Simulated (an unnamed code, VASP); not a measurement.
## Ge2TeO3 in VASP and in the unnamed code

```
CELL_PARAMETERS angstrom
4.43570 0.00000 0.00000
-2.21785 3.84143 0.00000
0.00000 0.00000 6.67798
ATOMIC_POSITIONS crystal
Ge 0.33333 0.66667 0.50000
Ge 0.66667 0.33333 0.50000
Te 0.00000 0.00000 0.50000
O 0.33333 0.66667 0.00000
O 0.66667 0.33333 0.00000
O 0.00000 0.00000 0.00000
```

Alike in both runs: task single point; functional PBE; k mesh 6 × 6 × 4; occupations gaussian, width 0.1 eV; no spin polarisation.

|  | VASP | unnamed code |
| --- | --- | --- |
| version | VASP 6.6.1 | unnamed code |
| potentials or method | VASP PAW PBE potentials, release 64 (Ge_d, Te, O) | scalar-relativistic, plane waves, PAW |
| plane-wave cutoff (eV) | 520 | 420 |
| valence electrons in the cell | 52 | 62 |

The unnamed code gave:

| Quantity | Value |
| --- | --- |
| gap on the k mesh at the Fermi level (eV) | none |
| pressure (GPa) | 10.7 |
| traceless stress, the component that is largest in VASP (GPa) | -23.82 |

Problem. Estimate VASP's values.

Solution. gap on the k mesh at the Fermi level (eV): none; pressure (GPa): 10.6; traceless stress, the component that is largest in VASP (GPa): -23.86.

A gap of «none» marks a metal or a gap that the smearing closes. VASP's potentials hold 52 valence electrons a cell and the unnamed code's 62, so a difference there can come from the potentials and not from the codes.

Neither program's run includes spin-orbit coupling.

How long it took:

|  | VASP | unnamed code |
| --- | --- | --- |
| wall time | not given | 4.6 s |
| run on | 1 core | 1 thread |
| processor | virtual AMD Turin | Intel Xeon Platinum 8488C (Sapphire Rapids) |
| launch command | `mpirun -np 1 vasp_std > vasp.out` | `dft run input.yaml --threads 1 --pin off --max-ram 2560MiB --backend cpu --events-out ev --progress --plain --runs-dir out` |

Each time is that of a single run on a host shared with other jobs, which can slow it. A time includes anything else that the run computed. The unnamed code was a development build.
